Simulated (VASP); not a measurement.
Wanted: the native input for a VASP 6.6.1 run.

| Quantity | Value |
| --- | --- |
| Task | electric field gradients |
| Functional | LDA |
| Potentials or basis | VASP PAW LDA potentials, release 64 (Cs_sv, Cl) |
| Cutoff | 400 eV |
| k mesh | 6 × 6 × 6 |
| Occupations | fermi-dirac, width 0.02 eV |
| Spin | no spin polarisation |
| Dipole correction | no |
| Further INCAR settings | ALGO = Normal; EDIFF = 1e-08; NBANDS = 15 |

The structure of CsCl lies in POSCAR:

```
CsCl
1.0
    0.0000000000      3.4982607819      3.4982607819
    3.4982607819      0.0000000000      3.4982607819
    3.4982607819      3.4982607819      0.0000000000
Cs Cl
1 1
Direct
    0.0000000000      0.0000000000      0.0000000000
    0.5000000000      0.5000000000      0.5000000000
```

These files were run (other wordings do the same):

INCAR

```
PREC     = Accurate       # precision mode
ENCUT    = 400            # plane-wave cutoff, eV
EDIFF    = 1E-8           # SCF threshold, eV
ISMEAR   = -1             # smearing method
SIGMA    = 0.02           # smearing width, eV
LREAL    = F              # projectors in reciprocal space
LASPH    = T              # aspherical terms in the spheres
NELM     = 120            # most SCF steps
ALGO     = Normal         # electronic algorithm
ISIF     = 2              # what is computed and relaxed
LWAVE    = F              # write WAVECAR
LCHARG   = F              # write CHGCAR
GGA      = CA             # functional
LEFG     = T            
NBANDS   = 15             # bands
GGA_COMPAT= F
```

KPOINTS

```
regular mesh
0
Gamma
  6 6 6
```

Potentials or basis: VASP PAW LDA potentials, release 64 (Cs_sv, Cl).

Command:

```sh
$ cat potpaw_LDA.64/Cs_sv/POTCAR potpaw_LDA.64/Cl/POTCAR > POTCAR
$ mpirun -np 1 vasp_std > vasp.out
```

Results of the run:

```json
{
 "Pressure": "-1.6 GPa",
 "Band gap on the k mesh": "4.50 eV (least direct gap 4.52 eV)",
 "Largest electric field gradient by atom": "zero within the noise of the run"
}
```

Caveat: spin-orbit coupling is left out, which moves the levels of the heavy elements.

It took 10 s on 1 thread of Intel(R) Xeon(R) Platinum 8259CL CPU @ 2.50GHz (Skylake/Cascade Lake), with other jobs on the host, peak memory 0.15 GiB.
